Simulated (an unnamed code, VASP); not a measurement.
**Two plane-wave programs on CdSe**

```xyz
2
Lattice="-2.5121 2.5121 2.2250 2.5121 -2.5121 2.2250 2.5121 2.5121 -2.2250" Properties=species:S:1:pos:R:3 pbc="T T T"
Cd    0.0000    0.0000    2.2250
Se    0.0000    0.0000    0.0000
```

Alike in both runs: task single point; functional PBE; k mesh 6 × 6 × 6; occupations gaussian, width 0.1 eV; no spin polarisation.

```csv
,VASP,unnamed code
version,VASP 6.6.1,unnamed code
potentials or method,"VASP PAW PBE potentials, release 64 (Cd, Se)","scalar-relativistic, plane waves, PAW"
plane-wave cutoff (eV),520,420
valence electrons in the cell,18,36
```

```tsv
	VASP	unnamed code	unnamed code less VASP
gap on the k mesh at the Fermi level (eV)	1.01	1.02	+0.009
least direct gap on the mesh (eV)	1.55	1.58	+0.027
pressure (GPa)	16.6	15.7	-0.85
traceless stress, the component that is largest in VASP (GPa)	34.22	32.70	-1.527
```

VASP's potentials hold 18 valence electrons a cell and the unnamed code's 36, so a difference there can come from the potentials and not from the codes.

Time and hardware:

|  | VASP | unnamed code |
| --- | --- | --- |
| wall time | not given | 1.2 s |
| run on | 1 core | 1 thread |
| processor | Intel Xeon 6975P-C (Granite Rapids) | Intel Xeon Platinum 8488C (Sapphire Rapids) |
| launch command | `mpirun -np 1 vasp_std > vasp.out` | `dft run input.yaml --threads 1 --pin off --max-ram 2560MiB --backend cpu --events-out ev --progress --plain --runs-dir out` |

Each time is that of a single run on a host shared with other jobs, which can slow it. A run may also have computed things that aren't shown. The unnamed code was a development build. These times show the scale of the cost.
